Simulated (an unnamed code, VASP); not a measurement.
## Re: VASP beside the unnamed code

The input INCAR:

```
PREC = Accurate ; ENCUT = 520
EDIFF = 1E-6 ; ISMEAR = -1
SIGMA = 0.1 ; LREAL = F
LASPH = T ; NELM = 100
ALGO = Normal ; ISIF = 2
LWAVE = F ; LCHARG = F
NBANDS = 10
```

KPOINTS

```
Automatic mesh
0
Gamma
  14 14 14
```

The input POSCAR:

```
Re
1.0
    2.5394947864      0.0000000000      0.0000000000
    0.0000000000      2.5394947864      0.0000000000
    0.0000000000      0.0000000000      2.5394947864
Re
1
Direct
    0.0000000000      0.0000000000      0.0000000000
```

Input for the unnamed code:

```yaml
crystal:
  lattice:
    - [2.5394947864, 0.0, 0.0]
    - [0.0, 2.5394947864, 0.0]
    - [0.0, 0.0, 2.5394947864]
  atoms:
    - { symbol: Re, position: [0.0, 0.0, 0.0] }
hamiltonian:
  xc: lda
  pseudopotentials:
    kind: paw
    paw:
      Re: "pseudopotentials/Re.paw"
basis:
  ecutwfc: 420
  fft_grid_basis: typed
kpoints:
  mp_grid: { grid: [14, 14, 14], shift: [0, 0, 0] }
magnetization:
  spin_polarized: false
scf:
  occupations: { method: fermi_dirac, width: 0.1 }
  lower_state_search: "off"
output:
  stress: true
```

Alike in both runs: task single point; functional LDA; k mesh 14 × 14 × 14; occupations fermi-dirac, width 0.1 eV; no spin polarisation.

|  | VASP | unnamed code |
| --- | --- | --- |
| version | VASP 6.6.1 | unnamed code |
| potentials or method | VASP PAW LDA potentials, release 64 (Re), cutoff 520 eV | plane waves (420 eV) with PAW, scalar-relativistic |
| valence electrons in the cell | 7 | 15 |

|  | VASP | unnamed code | unnamed code less VASP |
| --- | --- | --- | --- |
| pressure (GPa) | -0.6 | -0.6 | -0.01 |

LDA's correlation is that of Perdew and Zunger in VASP and of Perdew and Wang (1992) in the unnamed code. VASP's potentials hold 7 valence electrons a cell and the unnamed code's 15, so a difference there can come from the potentials and not from the codes.

Spin-orbit coupling is off throughout.

How long it took:

|  | VASP | unnamed code |
| --- | --- | --- |
| wall time | not given | 0.94 s |
| run on | 1 core | 2 threads |
| processor | Intel Xeon 8259CL | Arm Neoverse V1 |
| launch command | `mpirun -np 1 vasp_std > vasp.out` | not recorded |

Each run was timed once on a host shared with other jobs, which can slow it. A run may also have computed things that aren't shown. The unnamed code was a development build. These times show the scale of the cost.
